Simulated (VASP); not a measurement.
Input of a VASP 6.6.1 run:

INCAR

```
SYSTEM = NaHgF3
PREC = Accurate ; ENCUT = 520
EDIFF = 1E-6 ; ISMEAR = 0
SIGMA = 0.01 ; LREAL = .FALSE.
LASPH = .TRUE. ; NELM = 100
ALGO = Normal ; ISIF = 2
LWAVE = .FALSE. ; LCHARG = .FALSE.
GGA = PE ; NBANDS = 28
```

The input KPOINTS:

```
regular mesh
0
G
  8 8 8
  0 0 0
```

Contents of POSCAR:

```
NaHgF3
1.0
    4.5611050471      0.0000000000      0.0000000000
    0.0000000000      4.5611050471      0.0000000000
    0.0000000000      0.0000000000      4.5611050471
Na Hg F
1 1 3
Direct
    0.0000000000      0.0000000000      0.0000000000
    0.5000000000      0.5000000000      0.5000000000
    0.0000000000      0.5000000000      0.5000000000
    0.5000000000      0.0000000000      0.5000000000
    0.5000000000      0.5000000000      0.0000000000
```

Potentials or basis: VASP PAW PBE potentials, release 64 (Na_pv, Hg, F).

The run is started by

```console
$ cat potpaw_PBE.64/Na_pv/POTCAR potpaw_PBE.64/Hg/POTCAR potpaw_PBE.64/F/POTCAR > POTCAR
$ mpirun -np 1 vasp_std > vasp.out
```

Task: Estimate the band gap on the k mesh.

Result: 0.37 eV (least direct gap 2.79 eV).

Task: What does it give for the pressure?

Result: 0.3 GPa.

Caveat: spin-orbit coupling is left out, which moves the levels of the heavy elements. A k mesh can miss the band edges.

Timing: a run of the PBE single point behind this (5 atoms in its input) took 30 s of wall time on one MPI rank of Intel Xeon 6975P-C (Granite Rapids). The host was shared with other jobs.
